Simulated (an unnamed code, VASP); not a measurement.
**Two plane-wave programs on C**

```
CELL_PARAMETERS angstrom
2.45617 0.00000 0.00000
-1.22809 2.12711 0.00000
0.00000 0.00000 8.52380
ATOMIC_POSITIONS crystal
C 0.19230 0.38459 0.00000
C 0.66667 0.33333 0.00000
```

Alike in both runs: task single point; functional PBE; dispersion D3(BJ); k mesh 30 × 30 × 8; occupations gaussian, width 0.15 eV; no spin polarisation.

|  | VASP | unnamed code |
| --- | --- | --- |
| version | VASP 6.6.1 | unnamed code |
| potentials or method | VASP PAW PBE potentials, release 64 (C) | scalar-relativistic, plane waves, PAW |
| plane-wave cutoff (eV) | 520 | 420 |
| valence electrons in the cell | 8 | 8 |

VASP gave:

```
gap on the k mesh at the Fermi level (eV) : none
rms of the force components (eV/Å)        : 2.145
```

Question: What did the unnamed code give for the same quantities?

Answer: gap on the k mesh at the Fermi level (eV): none; rms of the force components (eV/Å): 2.155.

Atom by atom the forces differ by 0.010 eV/Å (rms over components). A gap of «none» marks a metal or a gap that the smearing closes. The unnamed code's warnings: xc potential rough in thin density.

Run times:

|  | VASP | unnamed code |
| --- | --- | --- |
| wall time | not given | 67 s |
| run on | 1 core | 1 thread |
| processor | Intel Xeon 8259CL | Intel Xeon at 2.5 GHz (Skylake/Cascade Lake) |
| launch command | `mpirun -np 1 vasp_std > vasp.out` | `dft run input.yaml --threads 1 --pin off --max-ram 2560MiB --backend cpu --events-out ev --progress --plain --runs-dir out` |

Each run was timed once on a shared host, so it is rough. A run may also have computed things that aren't shown. The unnamed code was a development build.
